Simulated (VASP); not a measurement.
# Si5GeN8 (Pm) in VASP: single point with PBE

Aim: the single point of Si5GeN8 with PBE.

All numbers are computed with VASP 6.6.1; they aren't measurements. Logs are shortened: lines on timing, memory, paths and dates and some standing lists are left out, and cuts for length are marked.

## Step 1: The cell of the first run

It takes space group Pm (No. 6, monoclinic). The conventional cell has a = 7.721 Å, b = 2.956 Å, c = 7.745 Å, α = 90.00°, β = 119.79°, γ = 90.00°. Si (site symmetry m) has 4 N at 1.75 to 1.77 Å within 2.3 Å. Si (site symmetry m) has 4 N at 1.74 to 1.77 Å within 2.3 Å. Within 2.3 Å of Si (site symmetry m) lie 4 N at 1.74 to 1.77 Å. Si (site symmetry m) has 4 N at 1.74 to 1.75 Å within 2.3 Å. Si (site symmetry m) has 4 N at 1.73 to 1.75 Å within 2.3 Å. Within 2.4 Å of Ge (site symmetry m) lie 4 N at 1.81 to 1.85 Å. N (site symmetry m) has 3 Si at 1.74 to 1.75 Å within 2.3 Å. Within 2.3 Å of N (site symmetry m) lie 2 Si at 1.74 Å and 1 Ge at 1.84 Å.

## Step 2: Single point, PBE

INCAR reads:

```
PREC = Accurate
ENCUT = 520
EDIFF = 1E-6
ISMEAR = -1
SIGMA = 0.02
LREAL = F
LASPH = T
NELM = 60
ALGO = Normal
ISIF = 2
LWAVE = F
LCHARG = T
GGA = PE
LELF = T
LVHAR = T
NBANDS = 50
```

KPOINTS reads:

```
Automatic mesh
0
Gamma
  4 8 4
```

POSCAR reads:

```
Si5GeN8
1.0
    7.7211442545      0.0000000000     -0.0074013710
    0.0000000000      2.9562013741      0.0000000000
   -3.8669819026      0.0000000000      6.7256865651
Si Ge N
5 1 8
Direct
    0.5945645654      0.5000000000      0.8256930290
    0.8273701665      0.0000000000      0.2306585149
    0.7709128088      0.0000000000      0.5959372191
    0.2303137408      0.5000000000      0.4106400505
    0.1714439140      0.5000000000      0.7618333533
    0.4039574100      0.0000000000      0.1735300092
    0.3344866264      0.5000000000      0.6681918346
    0.6769432321      0.0000000000      0.3395757848
    0.7031890811      0.5000000000      0.6723203192
    0.6701859688      0.0000000000      0.9698025066
    0.0302514056      0.0000000000      0.6957197063
    0.9693119897      0.5000000000      0.2973612944
    0.2984251851      0.0000000000      0.3411788467
    0.3186439056      0.5000000000      0.0175575315
```

Potentials or basis: VASP PAW PBE potentials, release 64 (Si, Ge_d, N).

Launch:

```console
$ cat potpaw_PBE.64/Si/POTCAR potpaw_PBE.64/Ge_d/POTCAR potpaw_PBE.64/N/POTCAR > POTCAR
$ mpirun -np 1 vasp_std > vasp.out
```

OUTCAR:

```text
PREC = Accurate
   ENCUT = 520
   EDIFF = 1E-6
   ISMEAR = -1
   LREAL = F
   LASPH = T
   NELM = 60
   ISIF = 2
   GGA = PE

 ion  position               nearest neighbor table
   1  0.595  0.500  0.826-   7 1.75   9 1.77  10 1.77  10 1.77   4 3.04   5 3.05   3 3.10   3 3.10
                             2 3.11   2 3.11
   2  0.827  0.000  0.231-   8 1.74  12 1.76  12 1.76  10 1.77   3 3.07   4 3.08   4 3.08   1 3.11
                             1 3.11
   3  0.771  0.000  0.596-   8 1.74  11 1.75   9 1.77   9 1.77   5 3.07   5 3.07   2 3.07   1 3.10
                             1 3.10
   4  0.230  0.500  0.411-   7 1.74  13 1.74  13 1.74  12 1.75   5 2.98   1 3.04   2 3.08   2 3.08

   5  0.171  0.500  0.762-  14 1.73   7 1.74  11 1.75  11 1.75   4 2.98   1 3.05   3 3.07   3 3.07

   6  0.404  0.000  0.174-  14 1.81  14 1.81   8 1.84  13 1.85
   7  0.334  0.500  0.668-   5 1.74   4 1.74   1 1.75
   8  0.677  0.000  0.340-   3 1.74   2 1.74   6 1.84
   9  0.703  0.500  0.672-   1 1.77   3 1.77   3 1.77
  10  0.670  0.000  0.970-   2 1.77   1 1.77   1 1.77
  11  0.030  0.000  0.696-   3 1.75   5 1.75   5 1.75
  12  0.969  0.500  0.297-   4 1.75   2 1.76   2 1.76
  13  0.298  0.000  0.341-   4 1.74   4 1.74   6 1.85
  14  0.319  0.500  0.018-   5 1.73   6 1.81   6 1.81

  LATTYP: Found a simple monoclinic cell.
 ALAT       =     7.7211478019
 B/A-ratio  =     0.3828707143
 C/A-ratio  =     1.0031301590
 COS(beta)  =    -0.4967803028

  Lattice vectors:

 A1 = (   7.7211442545,   0.0000000000,  -0.0074013710)
 A2 = (   0.0000000000,  -2.9562013741,   0.0000000000)
 A3 = (  -3.8541623519,   0.0000000000,  -6.7182851941)

Analysis of symmetry for initial positions (statically):
=====================================================================
 Subroutine PRICEL returns:
 Original cell was already a primitive cell.

 Routine SETGRP: Setting up the symmetry group for a
 simple monoclinic supercell.

 Subroutine GETGRP returns: Found  2 space group operations
 (whereof  2 operations were pure point group operations)
 out of a pool of  4 trial point group operations.

The static configuration has the point symmetry C_1h.

Analysis of symmetry for dynamics (positions and initial velocities):
[... 145 lines left out ...]
   PSTRESS=    0.0 pullay stress
   NELECT =      74.0000    total number of electrons
   NUPDOWN=      -1.0000    fix difference up-down
   EMIN   =  10.00;   EMAX   =-10.00  energy-range for DOS
   EFERMI =   0.00;   METHOD = LEGACY
   ISMEAR =    -1;   SIGMA  =   0.02  broadening in eV -4-tet -1-fermi 0-gaus
   EFERMI_NEDOS =   21; number of points for ismear=-14 and -15
   IALGO  =     38    algorithm
   IMIX   =      4    mixing-type and parameters
     AMIX     =   0.40;   BMIX     =  1.00
     AMIX_MAG =   1.60;   BMIX_MAG =  1.00
  volume/ion in A,a.u.               =      10.96        73.96
  Fermi-wavevector in a.u.,A,eV,Ry     =   1.283850  2.426126 22.426102  1.648272
  Thomas-Fermi vector in A             =   2.416079
   LORBIT       =      0    0 simple, 1 ext, 2 COOP (PROOUT), +10 PAW based schemes
   GGA     = PE    functional components
   LHFCALC =     F    Hartree Fock is set to
   AEXX    =    0.0000 exact exchange contribution
   IVDW    =     0    specifies the selected vdW correction
   LEPSILON=     F    determine dielectric tensor
   LRPA    =     F    only Hartree local field effects (RPA)
 non-spin polarized calculation
  energy-cutoff  :      520.00
  volume of cell :      153.43
 maximum number of plane-waves:      4167
 NGX is ok and might be reduce to    60
   NGX = 29   NGY = 11   NGZ = 29

 number of electron      74.0000007 magnetization

 Free energy of the ion-electron system (eV)
  ---------------------------------------------------
  ext. energy  EPLUGINS =         0.00000000
  ---------------------------------------------------
  free energy    TOTEN  =      -111.01273940 eV

  energy without entropy =     -111.01273940  energy(sigma->0) =     -111.01273940

 E-fermi :   6.6603     XC(G=0): -10.7232

 val. band max:        6.2131075501   @ k =   0.0000   0.1250   0.0000
 cond. band min:      10.1417427532   @ k =   0.0000   0.0000   0.0000
 fundamental gap:      3.9286352031
 Fermi energy:         6.6602976339

 k-point     1 :       0.0000    0.0000    0.0000
  band No.  band energies     occupation
      1     -18.2709      2.00000
      2     -18.1372      2.00000
      3     -18.1260      2.00000
      4     -18.0288      2.00000
      5     -18.0062      2.00000
      6     -11.7426      2.00000
[... 1237 lines left out ...]
     48      14.0629      0.00000
     49      14.2156      0.00000

 [... further k-points ...]

 [bands above 49 left out]

------------------------ aborting loop because EDIFF is reached ----------------------------------------

  FORCE on cell =-STRESS in cart. coord.  units (eV):
  Direction    XX          YY          ZZ          XY          YZ          ZX
  --------------------------------------------------------------------------------------
  -------------------------------------------------------------------------------------
  Total       -0.2835260     -0.3534310     -0.3139734      0.0000000      0.0000000     -0.0079440
  in kB       -2.9606739     -3.6906453     -3.2786165      0.0000000      0.0000000     -0.0829539
  external PRESSURE =      -3.3099785 kB  Pullay stress =       0.0000000 kB

 VOLUME and BASIS-vectors are now :
 -----------------------------------------------------------------------------
  energy-cutoff  :      520.00
  volume of cell :      153.43
      direct lattice vectors                 reciprocal lattice vectors
     7.721144255  0.000000000 -0.007401371     0.129585903  0.000000000  0.074506348
     0.000000000  2.956201374  0.000000000     0.000000000  0.338271949  0.000000000
    -3.866981903  0.000000000  6.725686565     0.000142605  0.000000000  0.148765697

 POSITION                                       TOTAL-FORCE (eV/Angst)
 -----------------------------------------------------------------------------------
      1.39778      1.47810      5.54895        -0.001338      0.000000     -0.001539
      5.49629      0.00000      1.54521        -0.001056      0.000000     -0.004094
      3.64785      0.00000      4.00238         0.004105      0.000000      0.000526
      0.19035      1.47810      2.76013        -0.003675      0.000000      0.000285
     -1.62225      1.47810      5.12258         0.002348      0.000000      0.007276
      2.44798      0.00000      1.16412        -0.002976      0.000000     -0.016933
     -0.00127      1.47810      4.49157         0.000277      0.000000     -0.000944
      3.91364      0.00000      2.27887        -0.020562      0.000000     -0.014279
      2.82957      1.47810      4.51661        -0.000447      0.000000      0.000198
      1.42439      0.00000      6.51763         0.002178      0.000000      0.002272
     -2.45676      0.00000      4.67897        -0.000474      0.000000      0.000444
      6.33431      1.47810      1.99278         0.003391      0.000000      0.000521
      0.98485      0.00000      2.29245         0.016733      0.000000     -0.014852
      2.39240      1.47810      0.11573         0.001495      0.000000      0.041119
 -----------------------------------------------------------------------------------
    total drift:                               -0.000305     -0.000000     -0.000151

  FREE ENERGIE OF THE ION-ELECTRON SYSTEM (eV)
  ---------------------------------------------------
  free  energy   TOTEN  =      -111.0127394002 eV

  energy  without entropy=     -111.0127394002  energy(sigma->0) =     -111.01273940
```

stdout:

```text
POSCAR found type information on POSCAR SiGeN
 POSCAR found :  3 types and      14 ions
 scaLAPACK will be used
 LDA part: xc-table for (Slater+PW92), standard interpolation
 POSCAR, INCAR and KPOINTS ok, starting setup
 FFT: planning ... GRIDC
 FFT: planning ... GRID_SOFT
 FFT: planning ... GRID
 WAVECAR not read
 entering main loop
```

Wall time 11 min (1 thread of AMD EPYC 7R43 (Zen 3), shared host); peak memory 0.42 GiB.

Results:

| Property | Result |
| --- | --- |
| Free energy | -111.0127 eV |
| Pressure | -0.3 GPa |
| Largest force | 0.041 eV/Å |
| Band gap on the k mesh | 3.93 eV (least direct gap 4.06 eV) |

Forces on the atoms (eV/Å):
```
Si  -0.001  0.000 -0.002
Si  -0.001  0.000 -0.004
Si   0.004  0.000  0.001
Si  -0.004  0.000  0.000
Si   0.002  0.000  0.007
Ge  -0.003  0.000 -0.017
N    0.000  0.000 -0.001
N   -0.021  0.000 -0.014
N    0.000  0.000  0.000
N    0.002  0.000  0.002
N    0.000  0.000  0.000
N    0.003  0.000  0.001
N    0.017  0.000 -0.015
N    0.001  0.000  0.041
```

Levels at points of the mesh, in eV from the valence-band top:
```tsv
k point	band 34	band 35	band 36	band 37	band 38	band 39	band 40	band 41
(0.00, 0.00, 0.00)	-1.02	-0.42	-0.39	-0.13	3.93	4.21	4.55	4.68
(0.50, 0.00, 0.00)	-1.25	-0.68	-0.31	-0.16	4.30	4.48	4.73	4.96
(0.00, 0.50, 0.00)	-1.52	-1.38	-1.28	-1.17	4.35	4.57	4.66	4.75
(0.50, 0.50, 0.00)	-1.43	-1.34	-0.98	-0.86	4.14	4.55	5.63	5.66
(0.00, 0.00, 0.50)	-1.35	-0.69	-0.30	-0.16	4.33	4.57	4.62	5.02
(0.50, 0.00, 0.50)	-1.21	-0.71	-0.32	-0.16	4.04	4.53	4.69	4.85
(0.00, 0.50, 0.50)	-1.40	-1.29	-1.02	-0.98	4.50	4.78	5.24	5.74
(0.50, 0.50, 0.50)	-1.41	-1.35	-1.00	-0.95	4.51	4.66	5.53	5.66
```
